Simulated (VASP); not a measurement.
Set up this calculation in VASP 6.6.1, as the native input.

```yaml
Task: single point
Functional: PBE
Potentials_or_basis: VASP PAW PBE potentials, release 64 (Co, Cu, Br)
Cutoff: 520 eV
k_mesh: 8 × 8 × 8
Occupations: gaussian, width 0.1 eV
Spin: collinear spin, ferromagnetic start
Starting_moments: "[2.59, 0.0, 0.0, 0.0, 0.0] μB"
Dipole_correction: no
Further_INCAR_settings: ALGO = Normal; EDIFF = 1e-06; NBANDS = 32
```

The structure of CoCuBr3 lies in POSCAR:

```
CoCuBr3
1.0
    5.0181779657      0.0000000000      0.0000000000
    0.0000000000      5.0181779657      0.0000000000
    0.0000000000      0.0000000000      5.0181779657
Co Cu Br
1 1 3
Direct
    0.0000000000      0.0000000000      0.0000000000
    0.5000000000      0.5000000000      0.5000000000
    0.0000000000      0.5000000000      0.5000000000
    0.5000000000      0.0000000000      0.5000000000
    0.5000000000      0.5000000000      0.0000000000
```

The input as run:

INCAR

```
PREC     = Accurate       # precision mode
ENCUT    = 520            # plane-wave cutoff, eV
EDIFF    = 1E-6           # SCF threshold, eV
ISMEAR   = 0              # smearing method
SIGMA    = 0.1            # smearing width, eV
LREAL    = False          # projectors in reciprocal space
LASPH    = True           # aspherical terms in the spheres
NELM     = 150            # most SCF steps
ALGO     = Normal         # electronic algorithm
ISIF     = 2              # what is computed and relaxed
LWAVE    = False          # write WAVECAR
LCHARG   = True           # write CHGCAR
ISPIN    = 2              # spin polarisation
MAGMOM   = 2.59 0 0 0 0   # initial moments
LORBIT   = 11             # projections on sites
LMAXMIX  = 4              # l up to which the mixer works
GGA      = PE             # functional
LELF     = True           # ELF
LVHAR    = True         
NBANDS   = 32             # bands
```

KPOINTS

```
Automatic mesh
0
Gamma
  8 8 8
```

Potentials or basis: VASP PAW PBE potentials, release 64 (Co, Cu, Br).

The run is started by

```sh
$ cat potpaw_PBE.64/Co/POTCAR potpaw_PBE.64/Cu/POTCAR potpaw_PBE.64/Br/POTCAR > POTCAR
$ mpirun -np 1 vasp_std > vasp.out
```

Results of the run:

| Item | Value |
| --- | --- |
| Pressure | 0.0 GPa |
| Net moment | 2.50 μB per cell |
| Site moments | Co +2.29; Cu +0.00; Br +0.02 μB |
| Valence electrons inside the program's atomic spheres | Co 7.43; Cu 9.84; Br 4.85 |

Run time: 4.9 min on 1 thread of Intel(R) Xeon(R) 6975P-C (Granite Rapids) (shared host), peak memory 0.43 GiB.
